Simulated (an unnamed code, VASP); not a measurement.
## One calculation of MoSeS, two programs

```
S Mo Se
1.0
     3.23560    0.00000    0.00000
    -1.61780    2.80211    0.00000
     0.00000    0.00000   24.52000
S Mo Se
1 1 1
Direct
  0.33333 0.66667 0.55710
  0.66667 0.33333 0.61863
  0.33333 0.66667 0.68725
```

Alike in both runs: task single point; functional PBEsol; k mesh 12 × 12 × 1; occupations gaussian, width 0.04 eV; no spin polarisation.

|  | VASP | unnamed code |
| --- | --- | --- |
| version | VASP 6.6.1 | unnamed code |
| potentials or method | VASP PAW PBE potentials, release 64 (S, Mo_sv, Se), cutoff 400 eV | scalar-relativistic, plane waves, PAW |
| valence electrons in the cell | 26 | 36 |

|  | VASP | unnamed code | unnamed code less VASP |
| --- | --- | --- | --- |
| gap on the k mesh at the Fermi level (eV) | 1.52 | 1.51 | -0.007 |
| least direct gap on the mesh (eV) | 1.58 | 1.58 | -0.002 |
| rms of the force components (eV/Å) | 0.046 | 0.035 | -0.0116 |

VASP's potentials were made for PBE, not for PBEsol, and the unnamed code warns of the same on its side. Atom by atom the forces differ by 0.022 eV/Å (rms over components). VASP's potentials hold 26 valence electrons a cell and the unnamed code's 36, so a difference there can come from the potentials and not from the codes. The unnamed code's warnings: xc potential rough in thin density.

How long it took:

|  | VASP | unnamed code |
| --- | --- | --- |
| wall time | not given | 7.3 s |
| run on | 1 core | 2 threads |
| processor | AMD EPYC 7R43 (Zen 3) | Intel Xeon Platinum 8259CL (Skylake/Cascade Lake) |
| launch command | `mpirun -np 1 vasp_std > vasp.out` | `dft run input.yaml --threads 2 --pin off --max-ram 5120MiB --backend cpu --events-out ev --progress --plain --runs-dir out` |

Each run was timed once on a host shared with other jobs, which can slow it. A run may also have computed things that aren't shown. The unnamed code was a development build.
